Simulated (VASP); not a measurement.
# YbGa2Rh2 (I4/mmm) in VASP: single point with r2SCAN

Aim: the single point of YbGa2Rh2 with r2SCAN.

All numbers are computed with VASP 6.6.1; they aren't measurements. Logs are shortened: lines on timing, memory, paths and dates and some standing lists are left out, and cuts for length are marked.

## Step 1: The cell of the first run

The structure is tetragonal, space group I4/mmm (No. 139). The conventional cell has a = 4.137 Å, b = 4.137 Å, c = 9.720 Å, α = 90.00°, β = 90.00°, γ = 90.00°. Yb (site symmetry 4/mmm) has 10 Ga at 3.17 to 3.65 Å and 8 Rh at 3.19 Å and 4 Yb at 4.14 Å within 4.2 Å. Within 3.2 Å of Ga (site symmetry 4mm) lie 4 Rh at 2.40 Å and 1 Ga at 2.43 Å and 4 Yb at 3.17 Å. Within 3.2 Å of Rh (site symmetry -4m2) lie 4 Ga at 2.40 Å and 4 Rh at 2.93 Å and 4 Yb at 3.19 Å.

## Step 2: Single point, r2SCAN

Contents of POSCAR:

```
YbGa2Rh2
1.0
    0.0000000000      4.1367330000      0.0000000000
    4.1367330000      0.0000000000      0.0000000000
    2.0683670000      2.0683670000     -4.8601440000
Yb Ga Rh
1 2 2
Direct
    0.0000000000      0.0000000000      0.0000000000
    0.3750000000      0.3750000000      0.2500000000
    0.6250000000      0.6250000000      0.7500000000
    0.7500000000      0.2500000000      0.5000000000
    0.2500000000      0.7500000000      0.5000000000
```

Contents of INCAR.step1:

```
  PREC = Accurate
  ENCUT = 520
  ISMEAR = -1
  SIGMA = 0.1
  LREAL = False
  LASPH = True
  NELM = 80
  NBANDS = 48
  GGA = PE
  ALGO = Normal
  EDIFF = 1E-4
  LWAVE = True
  LCHARG = False
```

Contents of INCAR.step2:

```
  PREC = Accurate
  ENCUT = 520
  EDIFF = 1E-7
  ISMEAR = -1
  SIGMA = 0.1
  LREAL = False
  LASPH = True
  NELM = 80
  ALGO = Normal
  ISIF = 2
  LWAVE = False
  LCHARG = True
  METAGGA = R2SCAN
  LMIXTAU = True
  LELF = True
  LVHAR = True
  NBANDS = 48
  ISTART = 1
```

Contents of KPOINTS:

```
Automatic mesh
0
Gamma
  6 6 6
```

Potentials or basis: VASP PAW PBE potentials, release 64 (Yb, Ga_d, Rh_pv).

Started as:

```
> cat potpaw_PBE.64/Yb/POTCAR potpaw_PBE.64/Ga_d/POTCAR potpaw_PBE.64/Rh_pv/POTCAR > POTCAR
> cp INCAR.step1 INCAR
> mpirun -np 1 vasp_std > vasp.out
> cp INCAR.step2 INCAR
> mpirun -np 1 vasp_std > vasp.out
```

OUTCAR:

```text
PREC = Accurate
   ENCUT = 520
   EDIFF = 1E-7
   ISMEAR = -1
   LREAL = False
   LASPH = True
   NELM = 80
   ISIF = 2
   METAGGA = R2SCAN
   ISTART = 1

 ion  position               nearest neighbor table
   1  0.000  0.000  0.000-   3 3.17   2 3.17   3 3.17   2 3.17   2 3.17   3 3.17   3 3.17   2 3.17
                             4 3.19   5 3.19   5 3.19   4 3.19   5 3.19   4 3.19   5 3.19   4 3.19
   2  0.375  0.375  0.250-   5 2.40   4 2.40   4 2.40   5 2.40   3 2.43   1 3.17   1 3.17   1 3.17
                             1 3.17
   3  0.625  0.625  0.750-   5 2.40   4 2.40   4 2.40   5 2.40   2 2.43   1 3.17   1 3.17   1 3.17
                             1 3.17
   4  0.750  0.250  0.500-   2 2.40   3 2.40   3 2.40   2 2.40   5 2.93   5 2.93   5 2.93   5 2.93
                             1 3.19   1 3.19   1 3.19   1 3.19
   5  0.250  0.750  0.500-   2 2.40   3 2.40   3 2.40   2 2.40   4 2.93   4 2.93   4 2.93   4 2.93
                             1 3.19   1 3.19   1 3.19   1 3.19

  LATTYP: Found a body centered tetragonal cell.
 ALAT       =     4.1367330000
 C/A-ratio  =     2.3497499113

  Lattice vectors:

 A1 = (  -2.0683670000,   2.0683660000,   4.8601440000)
 A2 = (   2.0683660000,  -2.0683670000,   4.8601440000)
 A3 = (   2.0683670000,   2.0683670000,  -4.8601440000)

Analysis of symmetry for initial positions (statically):
=====================================================================
 Subroutine PRICEL returns:
 Original cell was already a primitive cell.

 Routine SETGRP: Setting up the symmetry group for a
 body centered tetragonal supercell.

 Subroutine GETGRP returns: Found 16 space group operations
 (whereof 16 operations were pure point group operations)
 out of a pool of 16 trial point group operations.

The static configuration has the point symmetry D_4h.

Analysis of symmetry for dynamics (positions and initial velocities):
=====================================================================
 Subroutine PRICEL returns:
 Original cell was already a primitive cell.

 Routine SETGRP: Setting up the symmetry group for a
 body centered tetragonal supercell.

 Subroutine GETGRP returns: Found 16 space group operations
 (whereof 16 operations were pure point group operations)
 out of a pool of 16 trial point group operations.

The dynamic configuration has the point symmetry D_4h.

 Subroutine INISYM returns: Found 16 space group operations
 (whereof 16 operations are pure point group operations),
 and found     1 'primitive' translations

----------------------------------------------------------------------------------------

                                     Primitive cell

  volume of cell :      83.1695

  direct lattice vectors                    reciprocal lattice vectors
     0.000000000  4.136733000  0.000000000     0.000000000  0.241736655  0.102877635
     4.136733000  0.000000000  0.000000000     0.241736655  0.000000000  0.102877635
     2.068367000  2.068367000 -4.860144000     0.000000000  0.000000000 -0.205755220

  length of vectors
     4.136733000  4.136733000  5.672502428     0.262717374  0.262717374  0.205755220

  position of ions in fractional coordinates (direct lattice)
     0.000000000  0.000000000  0.000000000
     0.375000000  0.375000000  0.250000000
     0.625000000  0.625000000  0.750000000
     0.750000000  0.250000000  0.500000000
     0.250000000  0.750000000  0.500000000

  ion indices of the primitive-cell ions
   primitive index   ion index
                 1           1
                 2           2
                 3           3
                 4           4
                 5           5

----------------------------------------------------------------------------------------

 KPOINTS: Automatic mesh

Automatic generation of k-mesh.
 Grid dimensions read from file:
 generate k-points for:    6    6    6

 Generating k-lattice:

  Cartesian coordinates                     Fractional coordinates (reciprocal lattice)
     0.000000000  0.040289443  0.017146273     0.166666667  0.000000000  0.000000000
     0.040289443  0.000000000  0.017146273     0.000000000  0.166666667  0.000000000
     0.000000000  0.000000000 -0.034292537     0.000000000  0.000000000  0.166666667

  Length of vectors
     0.043786229  0.043786229  0.034292537

  Shift w.r.t. Gamma in fractional coordinates (k-lattice)
     0.000000000  0.000000000  0.000000000

 Subroutine IBZKPT returns following result:
 ===========================================

 Found     30 irreducible k-points:

 Following reciprocal coordinates:
            Coordinates               Weight
  0.000000  0.000000  0.000000      1.000000
  0.166667  0.000000 -0.000000      8.000000
  0.333333  0.000000  0.000000      8.000000
  0.500000  0.000000  0.000000      4.000000
  0.166667  0.166667 -0.000000      8.000000
  0.333333  0.166667  0.000000     16.000000
[... 16 lines left out ...]
 -0.333333 -0.333333  0.166667      4.000000
 -0.166667 -0.333333  0.166667     16.000000
 [... further k-points ...]
   k-points           NKPTS =     30   k-points in BZ     NKDIM =     30   number of bands    NBANDS=     48
   number of dos      NEDOS =    301   number of ions     NIONS =      5
   total plane-waves  NPLWV =  43008
   dimension x,y,z NGX =    32 NGY =   32 NGZ =   42
   dimension x,y,z NGXF=    64 NGYF=   64 NGZF=   84
   ions per type =               1   2   2
   NGX,Y,Z   is equivalent  to a cutoff of  12.86, 12.86, 12.31 a.u.
   NGXF,Y,Z  is equivalent  to a cutoff of  25.72, 25.72, 24.62 a.u.
 SYSTEM =  unknown system
   PREC   = accura    normal or accurate (medium, high low for compatibility)
   ISTART =      1    job   : 0-new  1-cont  2-samecut
   ICHARG =      0    charge: 1-file 2-atom 10-const
   ISPIN  =      1    spin polarized calculation?
   LNONCOLLINEAR =      F non collinear calculations
   LSORBIT =      F    spin-orbit coupling
   LASPH  =      T    aspherical Exc in radial PAW
   ENCUT  =  520.0 eV  38.22 Ry    6.18 a.u.   7.69  7.69 10.55*2*pi/ulx,y,z
   NELM   =     80;   NELMIN=  2; NELMDL=  0     # of ELM steps
   EDIFF  = 0.1E-06   stopping-criterion for ELM
   LREAL  =      F    real-space projection
   EDIFFG = 0.1E-05   stopping-criterion for IOM
   NSW    =      0    number of steps for IOM
   IBRION =     -1    ionic relax: 0-MD 1-quasi-New 2-CG
   NFREE  =      0    steps in history (QN), initial steepest desc. (CG)
   ISIF   =      2    stress and relaxation
   ISYM   =      2    0-nonsym 1-usesym 2-fastsym
   POTIM  = 0.5000    time-step for ionic-motion
   TEBEG  =    0.0;   TEEND  =   0.0 temperature during run
   PSTRESS=    0.0 pullay stress
   NELECT =      80.0000    total number of electrons
   NUPDOWN=      -1.0000    fix difference up-down
   EMIN   =  10.00;   EMAX   =-10.00  energy-range for DOS
   EFERMI =   0.00;   METHOD = LEGACY
   ISMEAR =    -1;   SIGMA  =   0.10  broadening in eV -4-tet -1-fermi 0-gaus
   EFERMI_NEDOS =   21; number of points for ismear=-14 and -15
   IALGO  =     38    algorithm
   IMIX   =      4    mixing-type and parameters
     AMIX     =   0.40;   BMIX     =  1.00
     AMIX_MAG =   1.60;   BMIX_MAG =  1.00
  volume/ion in A,a.u.               =      16.63       112.25
  Fermi-wavevector in a.u.,A,eV,Ry     =   1.616033  3.053859 35.532450  2.611561
  Thomas-Fermi vector in A             =   2.710684
   LORBIT       =      0    0 simple, 1 ext, 2 COOP (PROOUT), +10 PAW based schemes
   METAGGA = R2SCAN    functional components
   LHFCALC =     F    Hartree Fock is set to
   AEXX    =    0.0000 exact exchange contribution
   IVDW    =     0    specifies the selected vdW correction
   LEPSILON=     F    determine dielectric tensor
   LRPA    =     F    only Hartree local field effects (RPA)
 non-spin polarized calculation
  energy-cutoff  :      520.00
  volume of cell :       83.17
 maximum number of plane-waves:      2262
   NGX = 15   NGY = 15   NGZ = 21

 number of electron      80.0000013 magnetization

 Free energy of the ion-electron system (eV)
  ---------------------------------------------------
  ext. energy  EPLUGINS =         0.00000000
  ---------------------------------------------------
  free energy    TOTEN  =      -110.72774073 eV

  energy without entropy =     -110.56127437  energy(sigma->0) =     -110.64450755

 E-fermi :   7.0360     XC(G=0): -13.4296

 val. band max:        6.9608609442   @ k =   0.5000   0.5000   0.1667
 cond. band min:       7.0484585577   @ k =   0.1667   0.1667  -0.0000
 fundamental gap:      0.0875976134
 Fermi energy:         7.0360483898

 k-point     1 :       0.0000    0.0000    0.0000
  band No.  band energies     occupation
      1     -46.1004      2.00000
      2     -40.5816      2.00000
      3     -40.5816      2.00000
      4     -40.4156      2.00000
      5     -40.4106      2.00000
      6     -40.4106      2.00000
[... 40 lines left out ...]
     47      12.5247      0.00000
     48      13.5164      0.00000

 k-point     2 :       0.1667    0.0000   -0.0000
  band No.  band energies     occupation
      1     -46.1002      2.00000
      2     -40.5711      2.00000
      3     -40.5702      2.00000
      4     -40.4231      2.00000
      5     -40.4222      2.00000
      6     -40.4128      2.00000
[... 40 lines left out ...]
     47      13.4157      0.00000
     48      13.8540      0.00000

 k-point     3 :       0.3333    0.0000    0.0000
  band No.  band energies     occupation
      1     -46.0997      2.00000
      2     -40.5419      2.00000
      3     -40.5391      2.00000
      4     -40.4564      2.00000
      5     -40.4536      2.00000
      6     -40.4052      2.00000
[... 1060 lines left out ...]
     47      13.2026      0.00000
     48      13.3219      0.00000

 k-point    24 :      -0.1667   -0.3333    0.1667
  band No.  band energies     occupation
      1     -46.0995      2.00000
      2     -40.5805      2.00000
      3     -40.5070      2.00000
      4     -40.4897      2.00000
      5     -40.4152      2.00000
      6     -40.4036      2.00000
[... 40 lines left out ...]
     47      12.5320      0.00000
     48      13.3642      0.00000

 [... further k-points ...]

------------------------ aborting loop because EDIFF is reached ----------------------------------------

  FORCE on cell =-STRESS in cart. coord.  units (eV):
  Direction    XX          YY          ZZ          XY          YZ          ZX
  --------------------------------------------------------------------------------------
  -------------------------------------------------------------------------------------
  Total        4.8638250      4.8638250      4.5528397      0.0000000     -0.0000005     -0.0000005
  in kB       93.6967241     93.6967241     87.7059021      0.0000000     -0.0000090     -0.0000090
  external PRESSURE =      91.6997835 kB  Pullay stress =       0.0000000 kB

 VOLUME and BASIS-vectors are now :
 -----------------------------------------------------------------------------
  energy-cutoff  :      520.00
  volume of cell :       83.17
      direct lattice vectors                 reciprocal lattice vectors
     0.000000000  4.136733000  0.000000000     0.000000000  0.241736655  0.102877635
     4.136733000  0.000000000  0.000000000     0.241736655  0.000000000  0.102877635
     2.068367000  2.068367000 -4.860144000     0.000000000  0.000000000 -0.205755220

 POSITION                                       TOTAL-FORCE (eV/Angst)
 -----------------------------------------------------------------------------------
      0.00000      0.00000      0.00000         0.000000     -0.000000     -0.000000
      2.06837      2.06837     -1.21504        -0.000000     -0.000000      0.117463
      4.13673      4.13673     -3.64511         0.000000      0.000000     -0.117463
      2.06837      4.13673     -2.43007        -0.000000      0.000000      0.000000
      4.13673      2.06837     -2.43007         0.000000     -0.000000     -0.000000
 -----------------------------------------------------------------------------------
    total drift:                                0.000000     -0.000000     -0.000000

  FREE ENERGIE OF THE ION-ELECTRON SYSTEM (eV)
  ---------------------------------------------------
  free  energy   TOTEN  =      -110.7277407284 eV

  energy  without entropy=     -110.5612743650  energy(sigma->0) =     -110.64450755
```

It took 11 min on 1 thread of Intel Xeon Platinum 8259CL at 2.50GHz (Skylake/Cascade Lake), shared host; peak memory 0.3 GiB.

Results:

- Free energy: -110.7277 eV
- Pressure: 9.2 GPa
- Largest force: 0.117 eV/Å
- Band gap on the k mesh: zero (band 40 reaches 7.66 eV, above the bottom of band 41 at 6.68 eV)

Forces on the atoms (eV/Å):
```
Yb   0.000  0.000  0.000
Ga   0.000  0.000  0.117
Ga   0.000  0.000 -0.117
Rh   0.000  0.000  0.000
Rh   0.000  0.000  0.000
```

Levels at points of the mesh, in eV from the Fermi level:
```tsv
k point	band 36	band 37	band 38	band 39	band 40	band 41	band 42	band 43	band 44	band 45
(0.00, 0.00, 0.00)	-0.41	-0.40	-0.31	-0.31	0.38	0.38	0.46	1.03	4.37	4.37
(0.50, 0.00, 0.00)	-0.45	-0.45	-0.43	-0.39	-0.19	-0.16	1.64	3.86	4.17	4.86
(0.50, 0.50, 0.00)	-0.47	-0.47	-0.44	-0.43	-0.38	-0.35	0.23	1.21	1.56	5.12
(0.00, 0.00, 0.50)	-0.41	-0.40	-0.40	0.46	0.63	0.63	2.59	2.73	4.48	5.44
```

Caveat: the PAW data sets were made with another functional, which shifts forces and pressure a little; spin-orbit coupling is left out, which moves the levels of the heavy elements; without U or exact exchange the f levels are misplaced, which can close gaps and shift moments and volumes. Spin polarisation is off, so any magnetic state and its effect on volume and gap are missing.
